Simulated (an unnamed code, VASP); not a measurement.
One calculation of TaO3, two programs

```
Ta O
1.0
     3.02906    0.00000    0.00000
    -1.51453    2.62325    0.00000
     0.00000    0.00000   19.25359
Ta O
1 3
Cartesian
  0.0000 0.0000 5.1268
  0.0000 1.7488 6.2536
  1.5145 0.8744 4.0000
  2.5242 0.2915 6.9936
```

Alike in both runs: task single point; functional PBE; dispersion D3(BJ); k mesh 9 × 9 × 1; occupations gaussian, width 0.1 eV; collinear spin.

|  | VASP | unnamed code |
| --- | --- | --- |
| version | VASP 6.6.1 | unnamed code |
| potentials or method | VASP PAW PBE potentials, release 64 (Ta_pv, O) | scalar-relativistic, plane waves, PAW |
| plane-wave cutoff (eV) | 520 | 420 |
| valence electrons in the cell | 29 | 31 |

```tsv
	VASP	unnamed code	unnamed code less VASP
gap on the k mesh at the Fermi level (eV)	none	none	-
rms of the force components (eV/Å)	0.902	0.922	+0.0201
net moment per atom (μB)	0.10	0.10	+0.001
size of the moment on the site where the two differ most (μB)	0.11	0.05	-0.059
work function, face that differs most (eV)	5.30	5.26	-0.043
```

Site moments also hang on the region over which each program counts them. Atom by atom the forces differ by 0.083 eV/Å (rms over components). A gap of «none» marks a metal or a gap that the smearing closes. VASP's potentials hold 29 valence electrons a cell and the unnamed code's 31, so a difference there can come from the potentials and not from the codes.

Neither program's run includes spin-orbit coupling.

How long it took:

- unnamed code: 12 s of wall time on 1 thread of an Intel Xeon 6975P-C (Granite Rapids), started by `dft run input.yaml --threads 1 --pin off --max-ram 3072MiB --backend cpu --events-out ev --progress --plain --runs-dir out`.

Each time is that of a single run on a shared host, so it is rough. A time includes anything else that the run computed. The unnamed code was a development build.
